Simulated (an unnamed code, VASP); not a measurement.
## One calculation of HPbNO4, two programs

```
H Pb N O
1.0
     4.92453    0.00000    0.00000
     0.00000    5.59720    0.00000
     0.00000    0.00000    7.24347
H Pb N O
2 2 2 8
Direct
  0.00000 0.50000 0.19317
  0.50000 0.00000 0.80683
  0.50000 0.50000 0.95257
  0.00000 0.00000 0.04743
  0.00000 0.00000 0.63654
  0.50000 0.50000 0.36346
  0.00000 0.50000 0.05860
  0.50000 0.00000 0.94140
  0.00000 0.19569 0.72995
  0.00000 0.80431 0.72995
  0.00000 0.00000 0.46750
  0.50000 0.69569 0.27005
  0.50000 0.30431 0.27005
  0.50000 0.50000 0.53250
```

Alike in both runs: task single point; functional B3LYP; k mesh 3 × 2 × 2; occupations fermi-dirac, width 0.05 eV; no spin polarisation.

|  | VASP | unnamed code |
| --- | --- | --- |
| version | VASP 6.6.1 | unnamed code |
| potentials or method | VASP PAW PBE potentials, release 64 (H, Pb_d, N, O) | unnamed-code PAW |
| plane-wave cutoff (eV) | 520 | 420 |
| valence electrons in the cell | 88 | 88 |

The unnamed code gave:

- gap on the k mesh at the Fermi level (eV): 4.80
- least direct gap on the mesh (eV): 4.83
- pressure (GPa): -1.8
- traceless stress, the component that is largest in VASP (GPa): -2.03
- rms of the force components (eV/Å): 0.420

Estimate VASP's values.

gap on the k mesh at the Fermi level (eV): 4.79; least direct gap on the mesh (eV): 4.83; pressure (GPa): -0.7; traceless stress, the component that is largest in VASP (GPa): -0.82; rms of the force components (eV/Å): 0.185.

VASP's potentials were made for PBE, not for B3LYP. Atom by atom the forces differ by 0.255 eV/Å (rms over components). One of these differences is far larger than is usual between the two programs; its cause wasn't traced. The functional is the same, so the differences come from potentials, cutoffs and numerics.

The k mesh is coarse, so the values compare programs but aren't converged. Spin-orbit coupling is off throughout. Noted on VASP's run: the standard files for N, O and F lose accuracy on very short bonds. Noted on the unnamed code's run: odd divisions of the mesh miss points on the zone boundary, where band edges often lie, so the gap on the mesh can be too wide.

Time and hardware:

- unnamed code: 20 s of wall time on 8 threads of an Arm Neoverse V1, started by `dft run input.yaml --threads 8 --pin off --max-ram 20480MiB --backend cpu --events-out ev --progress --plain --runs-dir out`.

Each run was timed once on a host shared with other jobs, which can slow it. A time includes anything else that the run computed. The unnamed code was a development build. These times show the scale of the cost.
